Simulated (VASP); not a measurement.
Wanted: the native input for a VASP 6.6.1 run.

```yaml
Task: single point
Functional: LDA
Potentials_or_basis: VASP PAW LDA potentials, release 64 (Ir, C)
Cutoff: 520 eV
k_mesh: 12 × 12 × 1
Occupations: gaussian, width 0.1 eV
Spin: collinear spin
Starting_moments: "[0.0, 0.0, 0.0, 2.0] μB"
Dipole_correction: yes
Further_INCAR_settings: ALGO = Normal; EDIFF = 1e-06; NBANDS = 28
```

The structure of Ir3C lies in POSCAR:

```
Ir3C
1.0
    2.6946510889      0.0000000000      0.0000000000
   -1.3473255444      2.3336362973      0.0000000000
    0.0000000000      0.0000000000     21.2769546740
Ir C
3 1
Direct
    0.6666666667      0.3333333333      0.1879968286
    0.3333333333      0.6666666667      0.2885049938
    0.0000000000      0.0000000000      0.3890103072
    0.6666666667     -0.6666666667      0.5408177463
```

These files were run (other wordings do the same):

INCAR

```
SYSTEM = Ir3C
ALGO = Normal ; DIPOL = 0.5 0.5 0.352
EDIFF = 1E-6 ; ENCUT = 520
GGA = CA ; IDIPOL = 3
ISIF = 2 ; ISMEAR = 0
ISPIN = 2 ; LASPH = .TRUE.
LCHARG = .FALSE. ; LDIPOL = .TRUE.
LMAXMIX = 4 ; LORBIT = 11
LREAL = .FALSE. ; LWAVE = .FALSE.
MAGMOM = 0 0 0 2 ; NBANDS = 28
NELM = 150 ; PREC = Accurate
SIGMA = 0.1
```

KPOINTS

```
k-points
0
G
  12 12 1
  0 0 0
```

Potentials or basis: VASP PAW LDA potentials, release 64 (Ir, C).

Launch:

```console
$ cat potpaw_LDA.64/Ir/POTCAR potpaw_LDA.64/C/POTCAR > POTCAR
$ mpirun -np 1 vasp_std > vasp.out
```

It gave:

- Largest force: 0.734 eV/Å
- Net moment: 0.12 μB per cell
- Site moments: Ir -0.00, -0.01 (each value once); C +0.08 μB
- Valence electrons inside the program's atomic spheres: Ir 8.28, 8.52, 8.26; C 1.91

Run time: 2.2 min on 1 thread of Intel(R) Xeon(R) 6975P-C (Granite Rapids) (shared host), peak memory 0.29 GiB.
